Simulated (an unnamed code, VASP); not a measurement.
GaP: VASP beside the unnamed code

The input INCAR:

```
SYSTEM = GaP
PREC = Accurate ; ENCUT = 500
EDIFF = 1E-6 ; ISMEAR = 0
SIGMA = 0.01 ; LREAL = .FALSE.
LASPH = .TRUE. ; NELM = 120
ALGO = Normal ; ISIF = 2
LWAVE = .FALSE. ; LCHARG = .FALSE.
NBANDS = 16 ; GGA_COMPAT = .FALSE.
```

The input KPOINTS:

```
Automatic mesh
0
G
  9 9 9
  0 0 0
```

Contents of POSCAR:

```
GaP
1.0
    0.0423602005      2.7283841611      2.7283841611
    2.7283841611      0.0423602005      2.7283841611
    2.7283841611      2.7283841611      0.0423602005
Ga P
1 1
Direct
    0.0010092067      0.0010092067      0.0010092067
    0.2489907933      0.2489907933      0.2489907933
```

Input for the unnamed code:

```yaml
crystal:
  lattice:
    - [0.0423602005, 2.7283841611, 2.7283841611]
    - [2.7283841611, 0.0423602005, 2.7283841611]
    - [2.7283841611, 2.7283841611, 0.0423602005]
  atoms:
    - { symbol: Ga, position: [0.0010092067, 0.0010092067, 0.0010092067] }
    - { symbol: P, position: [0.2489907933, 0.2489907933, 0.2489907933] }
basis:
  ecutwfc: 420
kpoints:
  mp_grid: { grid: [9, 9, 9] }
  band_path:
    path:
      - [0.0, 0.0, 0.0]
      - [0.0, 0.0, 0.0]
      - [0.4397644488, 0.4397644488, 0.0]
      - [0.0, 0.4397644488, 0.4397644488]
      - [0.5, 0.5, 0.5]
      - [0.0, 0.0, 0.5]
      - [0.0060636569, 0.0060636569, 0.0060636569]
      - [-0.0060636569, -0.0060636569, -0.0060636569]
      - [0.0060636569, 0.0060636569, 0.0060636569]
      - [-0.0060636569, -0.0060636569, -0.0060636569]
    npoints: 1
hamiltonian:
  xc: lda
  pseudopotentials: { kind: paw }
scf:
  occupations: { method: fixed }
  n_extra_bands: 5
output:
  forces: true
  stress: true
  eigenvalues: true
```

Alike in both runs: task single point; functional LDA; k mesh 9 × 9 × 9; no spin polarisation.

|  | VASP | unnamed code |
| --- | --- | --- |
| version | VASP 6.6.1 | unnamed code |
| potentials or method | VASP PAW LDA potentials, release 64 (Ga_d, P), cutoff 500 eV | scalar-relativistic, plane waves, PAW |
| occupations | gaussian, width 0.01 eV | fixed |
| valence electrons in the cell | 18 | 18 |

|  | VASP | unnamed code | unnamed code less VASP |
| --- | --- | --- | --- |
| gap on the k mesh at the Fermi level (eV) | 1.31 | 1.31 | 0.000 |
| least direct gap on the mesh (eV) | 1.71 | 1.68 | -0.027 |
| pressure (GPa) | -1.0 | -1.1 | -0.08 |
| traceless stress, the component that is largest in VASP (GPa) | -1.11 | -1.11 | +0.003 |

LDA's correlation is that of Perdew and Zunger in VASP and of Perdew and Wang (1992) in the unnamed code.

Cost of the runs:

- unnamed code: 2.9 s of wall time on 4 threads of an Intel Xeon Platinum 8259CL (Skylake/Cascade Lake), started by `dft run input.yaml --threads 4 --pin off --max-ram 8192MiB --backend cpu --events-out ev --progress --plain --runs-dir out`.

Each time is that of a single run on a host shared with other jobs, which can slow it. A run may also have computed things that aren't shown. The unnamed code was a development build. These times show the scale of the cost.
